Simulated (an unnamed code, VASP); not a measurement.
One calculation of Ge2BiO2, two programs

```xyz
5
Lattice="4.4940 0.0000 0.0000 -2.2470 3.8919 0.0000 0.0000 0.0000 4.9129" Properties=species:S:1:pos:R:3 pbc="T T T"
Ge    0.0000    2.5946    3.4981
Ge    2.2470    1.2973    3.4981
Bi    0.0000    0.0000    0.6959
O     0.0000    2.5946    5.3526
O     2.2470    1.2973    5.3526
```

Alike in both runs: functional PBE; k mesh 6 × 6 × 4; occupations gaussian, width 0.1 eV; no spin polarisation.

The unnamed code relaxed the structure, and its values are those at the end. VASP's run is a single point on that final structure, the one shown.

|  | VASP | unnamed code |
| --- | --- | --- |
| version | VASP 6.6.1 | unnamed code |
| potentials or method | VASP PAW PBE potentials, release 64 (Ge_d, Bi_d, O) | scalar-relativistic, plane waves, PAW |
| plane-wave cutoff (eV) | 520 | 420 |
| valence electrons in the cell | 55 | 55 |

|  | VASP | unnamed code | unnamed code less VASP |
| --- | --- | --- | --- |
| gap on the k mesh at the Fermi level (eV) | none | none | - |
| pressure (GPa) | 0.1 | 0.1 | -0.05 |
| rms of the force components (eV/Å) | 0.019 | 0.001 | -0.0181 |

A gap of «none» marks a metal or a gap that the smearing closes. The functional is the same, so the differences come from potentials, cutoffs and numerics.

Spin-orbit coupling is off throughout.

How long it took:

|  | unnamed code | VASP |
| --- | --- | --- |
| wall time | 170 s | not given |
| run on | 1 thread | 1 core |
| processor | Intel Xeon at 2.5 GHz (Skylake/Cascade Lake) | Intel Xeon 8259CL |
| launch command | `dft run input.yaml --threads 1 --pin off --max-ram 2560MiB --backend cpu --events-out ev --progress --plain --runs-dir out` | `mpirun -np 1 vasp_std > vasp.out` |

Each run was timed once on a shared host, so it is rough. The unnamed code's time covers its whole relaxation, of 14 steps. The unnamed code was a development build.
